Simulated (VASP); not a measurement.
# Au (Fd-3m) in VASP: notebook, part 2 of 2

VASP 6.6.1.

### 3 Electric field gradients, LDA

This run uses another cell than the first one, of 29.23 Å³/atom.

INCAR

```
SYSTEM = Au
PREC = Accurate
ENCUT = 400
EDIFF = 1E-8
ISMEAR = -1
SIGMA = 0.05
LREAL = .False.
LASPH = .True.
NELM = 120
ALGO = Normal
ISIF = 2
LWAVE = .False.
LCHARG = .False.
GGA = CA
LEFG = .True.
NBANDS = 18
GGA_COMPAT = .False.
```

KPOINTS

```
regular mesh
0
Gamma
  10 10 10
  0 0 0
```

POSCAR

```
Au
1.0
    0.0000000000      3.0803033950      3.0803033950
    3.0803033950      0.0000000000      3.0803033950
    3.0803033950      3.0803033950      0.0000000000
Au
2
Direct
    0.0000000000      0.0000000000      0.0000000000
    0.2500000000      0.2500000000      0.2500000000
```

Potentials or basis: VASP PAW LDA potentials, release 64 (Au).

Run with:

```
$ cat potpaw_LDA.64/Au/POTCAR > POTCAR
$ mpirun -np 1 vasp_std > vasp.out
```

OUTCAR:

```text
SYSTEM = Au
   PREC = Accurate
   ENCUT = 400
   EDIFF = 1E-8
   ISMEAR = -1
   LREAL = .False.
   LASPH = .True.
   NELM = 120
   ISIF = 2
   GGA = CA

 ion  position               nearest neighbor table
   1  0.000  0.000  0.000-   2 2.67   2 2.67   2 2.67   2 2.67
   2  0.250  0.250  0.250-   1 2.67   1 2.67   1 2.67   1 2.67

  LATTYP: Found a face centered cubic cell.
 ALAT       =     6.1606067900

  Lattice vectors:

 A1 = (   0.0000000000,   3.0803033950,   3.0803033950)
 A2 = (   3.0803033950,   0.0000000000,   3.0803033950)
 A3 = (   3.0803033950,   3.0803033950,   0.0000000000)

Analysis of symmetry for initial positions (statically):
=====================================================================
 Subroutine PRICEL returns:
 Original cell was already a primitive cell.

 Routine SETGRP: Setting up the symmetry group for a
 face centered cubic supercell.

 Subroutine GETGRP returns: Found 48 space group operations
[... 692 lines left out ...]
  volume of cell :       58.45
      direct lattice vectors                 reciprocal lattice vectors
     0.000000000  3.080303395  3.080303395    -0.162321673  0.162321673  0.162321673
     3.080303395  0.000000000  3.080303395     0.162321673 -0.162321673  0.162321673
     3.080303395  3.080303395  0.000000000     0.162321673  0.162321673 -0.162321673

 POSITION                                       TOTAL-FORCE (eV/Angst)
 -----------------------------------------------------------------------------------
      0.00000      0.00000      0.00000         0.000000      0.000000      0.000000
      1.54015      1.54015      1.54015        -0.000000     -0.000000     -0.000000
 -----------------------------------------------------------------------------------
    total drift:                                0.000000      0.000000      0.000000

  FREE ENERGIE OF THE ION-ELECTRON SYSTEM (eV)
  ---------------------------------------------------
  free  energy   TOTEN  =        -6.7699236693 eV

  energy  without entropy=       -6.7659707010  energy(sigma->0) =       -6.76794719

 Electric field gradients (V/A^2)
---------------------------------------------------------------------
 ion       V_xx      V_yy      V_zz      V_xy      V_xz      V_yz
---------------------------------------------------------------------
   1      -0.000     0.000     0.000    -0.001    -0.001    -0.001
   2      -0.000     0.000    -0.000    -0.001    -0.001    -0.001
---------------------------------------------------------------------

 Electric field gradients after diagonalization (V/A^2)
 (convention: |V_zz| > |V_xx| > |V_yy|)
----------------------------------------------------------------------
 ion       V_xx      V_yy      V_zz     asymmetry (V_yy - V_xx)/ V_zz
----------------------------------------------------------------------
   1       0.001     0.001    -0.002       0.000
   2       0.001     0.001    -0.002       0.000
----------------------------------------------------------------------

           NMR quadrupolar parameters

 Cq : quadrupolar parameter    Cq=e*Q*V_zz/h
 eta: asymmetry parameters     (V_yy - V_xx)/ V_zz
 Q  : nuclear electric quadrupole moment in mb (millibarn)
----------------------------------------------------------------------
 ion       Cq(MHz)       eta       Q (mb)
----------------------------------------------------------------------
   1      -0.000       0.000       1.000
   2      -0.000       0.000       1.000
----------------------------------------------------------------------
```

OSZICAR:

```text
N       E                     dE             d eps       ncg     rms          rms(c)
DAV:   1     0.934823324260E+02    0.93482E+02   -0.91479E+03  1804   0.871E+02
DAV:   2    -0.554930200141E+01   -0.99032E+02   -0.94490E+02  1872   0.203E+02
DAV:   3    -0.727442056382E+01   -0.17251E+01   -0.17151E+01  2044   0.269E+01
DAV:   4    -0.728498839865E+01   -0.10568E-01   -0.10567E-01  1854   0.223E+00
DAV:   5    -0.728515791341E+01   -0.16951E-03   -0.16951E-03  1902   0.296E-01    0.833E+00
DAV:   6    -0.679029136264E+01    0.49487E+00   -0.16821E+00  1844   0.948E+00    0.615E+00
DAV:   7    -0.677600735903E+01    0.14284E-01   -0.16405E-02  1810   0.856E-01    0.342E+00
DAV:   8    -0.676991093606E+01    0.60964E-02   -0.16608E-03  1842   0.267E-01    0.358E-02
DAV:   9    -0.676992095415E+01   -0.10018E-04   -0.46242E-05  1956   0.444E-02    0.196E-02
DAV:  10    -0.676992356966E+01   -0.26155E-05   -0.51886E-06  1862   0.184E-02    0.411E-03
DAV:  11    -0.676992364708E+01   -0.77420E-07   -0.90299E-08  1944   0.214E-03    0.230E-03
DAV:  12    -0.676992366877E+01   -0.21692E-07   -0.21295E-08  1628   0.114E-03    0.213E-04
DAV:  13    -0.676992366934E+01   -0.57116E-09   -0.67628E-10  1004   0.189E-04
   1 F= -.67699237E+01 E0= -.67679472E+01  d E =-.395297E-02
```

It took 46 s on 1 thread of Intel Xeon 8259CL, shared host; peak memory 0.15 GiB.

Results:

- Free energy: -6.7699 eV
- Pressure: -6.0 GPa
- Band gap on the k mesh: zero (bands 11 and 12 overlap by 0.63 eV)
- Largest electric field gradient by atom: zero within the noise of the run

Caveat: the cell stands under tension; spin-orbit coupling is left out, which moves the levels of the heavy elements.

### 4 Electric field gradients, PBEsol

This run uses another cell than the first one, of 29.23 Å³/atom.

INCAR

```
PREC = Accurate
ENCUT = 400
EDIFF = 1E-8
ISMEAR = -1
SIGMA = 0.05
LREAL = F
LASPH = T
NELM = 120
ALGO = Normal
ISIF = 2
LWAVE = F
LCHARG = F
GGA = PS
LEFG = T
NBANDS = 18
GGA_COMPAT = F
```

KPOINTS

```
Automatic mesh
0
Gamma
  10 10 10
```

POSCAR is that of step 3.

Potentials or basis: VASP PAW PBE potentials, release 64 (Au).

Run with:

```
$ cat potpaw_PBE.64/Au/POTCAR > POTCAR
$ mpirun -np 1 vasp_std > vasp.out
```

OUTCAR:

```text
PREC = Accurate
   ENCUT = 400
   EDIFF = 1E-8
   ISMEAR = -1
   LREAL = F
   LASPH = T
   NELM = 120
   ISIF = 2
   GGA = PS

 ion  position               nearest neighbor table
   1  0.000  0.000  0.000-   2 2.67   2 2.67   2 2.67   2 2.67
   2  0.250  0.250  0.250-   1 2.67   1 2.67   1 2.67   1 2.67

  LATTYP: Found a face centered cubic cell.
 ALAT       =     6.1606067900

  Lattice vectors:

 A1 = (   0.0000000000,   3.0803033950,   3.0803033950)
 A2 = (   3.0803033950,   0.0000000000,   3.0803033950)
 A3 = (   3.0803033950,   3.0803033950,   0.0000000000)

[... 716 lines left out ...]
  free  energy   TOTEN  =        -5.9294566699 eV

  energy  without entropy=       -5.9255165826  energy(sigma->0) =       -5.92748663

 Electric field gradients (V/A^2)
---------------------------------------------------------------------
 ion       V_xx      V_yy      V_zz      V_xy      V_xz      V_yz
---------------------------------------------------------------------
   1       0.000     0.000     0.000    -0.001    -0.001    -0.001
   2       0.000     0.000     0.000    -0.001    -0.001    -0.001
---------------------------------------------------------------------

 Electric field gradients after diagonalization (V/A^2)
 (convention: |V_zz| > |V_xx| > |V_yy|)
----------------------------------------------------------------------
 ion       V_xx      V_yy      V_zz     asymmetry (V_yy - V_xx)/ V_zz
----------------------------------------------------------------------
   1       0.001     0.001    -0.002       0.000
   2       0.001     0.001    -0.002       0.000
----------------------------------------------------------------------

           NMR quadrupolar parameters

 Cq : quadrupolar parameter    Cq=e*Q*V_zz/h
 eta: asymmetry parameters     (V_yy - V_xx)/ V_zz
 Q  : nuclear electric quadrupole moment in mb (millibarn)
----------------------------------------------------------------------
 ion       Cq(MHz)       eta       Q (mb)
----------------------------------------------------------------------
   1      -0.000       0.000       1.000
   2      -0.000       0.000       1.000
----------------------------------------------------------------------
```

OSZICAR:

```text
N       E                     dE             d eps       ncg     rms          rms(c)
DAV:   1     0.940140395969E+02    0.94014E+02   -0.91547E+03  1804   0.872E+02
DAV:   2    -0.470073019454E+01   -0.98715E+02   -0.94212E+02  1864   0.203E+02
DAV:   3    -0.641612918760E+01   -0.17154E+01   -0.17055E+01  2046   0.268E+01
DAV:   4    -0.642684589839E+01   -0.10717E-01   -0.10716E-01  1854   0.224E+00
DAV:   5    -0.642702068767E+01   -0.17479E-03   -0.17479E-03  1900   0.301E-01    0.824E+00
DAV:   6    -0.594718517736E+01    0.47984E+00   -0.15898E+00  1850   0.928E+00    0.599E+00
DAV:   7    -0.593426401315E+01    0.12921E-01   -0.19917E-02  1806   0.967E-01    0.335E+00
DAV:   8    -0.592942089906E+01    0.48431E-02   -0.17774E-03  1818   0.280E-01    0.565E-02
DAV:   9    -0.592944486027E+01   -0.23961E-04   -0.48028E-05  1976   0.469E-02    0.262E-02
DAV:  10    -0.592945645161E+01   -0.11591E-04   -0.10502E-05  1870   0.231E-02    0.486E-03
DAV:  11    -0.592945645790E+01   -0.62964E-08   -0.24323E-07  1926   0.338E-03    0.257E-03
DAV:  12    -0.592945666554E+01   -0.20764E-06   -0.11979E-07  1872   0.208E-03    0.258E-04
DAV:  13    -0.592945666985E+01   -0.43117E-08   -0.26010E-09  1598   0.354E-04
   1 F= -.59294567E+01 E0= -.59274866E+01  d E =-.394009E-02
```

Wall time 47 s (1 thread of Intel Xeon 8259CL, shared host); peak memory 0.17 GiB.

Results:

| Item | Value |
| --- | --- |
| Free energy | -5.9295 eV |
| Pressure | -3.9 GPa |
| Band gap on the k mesh | zero (bands 11 and 12 overlap by 0.62 eV) |
| Largest electric field gradient by atom | zero within the noise of the run |

Levels at points of the mesh, in eV from the Fermi level:
```tsv
k point	band 7	band 8	band 9	band 10	band 11	band 12	band 13	band 14	band 15	band 16
(0.00, 0.00, 0.00)	-2.19	-2.19	-2.19	-1.21	-1.21	8.44	9.46	9.46	9.46	9.71
(0.50, 0.00, 0.00)	-1.95	-1.95	-1.35	-1.35	-0.78	-0.35	6.71	6.71	8.60	9.71
(0.50, 0.50, 0.00)	-2.64	-2.64	-1.18	-1.18	0.28	0.28	3.75	3.75	7.91	7.91
```

Caveat: the cell stands under tension; the PAW data sets were made with another functional, which shifts forces and pressure a little; spin-orbit coupling is left out, which moves the levels of the heavy elements.

### 5 Overview

```tsv
level	potentials or basis	cell	gap on the mesh (eV)	pressure (GPa)
PBEsol+D4	VASP PAW PBE potentials, release 64 (Au)	a = 4.297 Å, angles 60.0°, 2 atoms	none	-3.1
LDA	VASP PAW LDA potentials, release 64 (Au)	a = 4.356 Å, angles 60.0°, 2 atoms	none	-6.0
PBEsol	VASP PAW PBE potentials, release 64 (Au)	a = 4.356 Å, angles 60.0°, 2 atoms	none	-3.9
```

Alike in all rows: task electric field gradients; no spin polarisation; k mesh 10 × 10 × 10; cutoff (eV) 400; smearing fermi-dirac 0.05 eV.

Caveats: the cell stands under tension; spin-orbit coupling is left out, which moves the levels of the heavy elements; the PAW data sets were made with another functional, which shifts forces and pressure a little (at least some runs).

Total energies depend on the potentials used, so only differences within one code and one set of settings carry meaning.
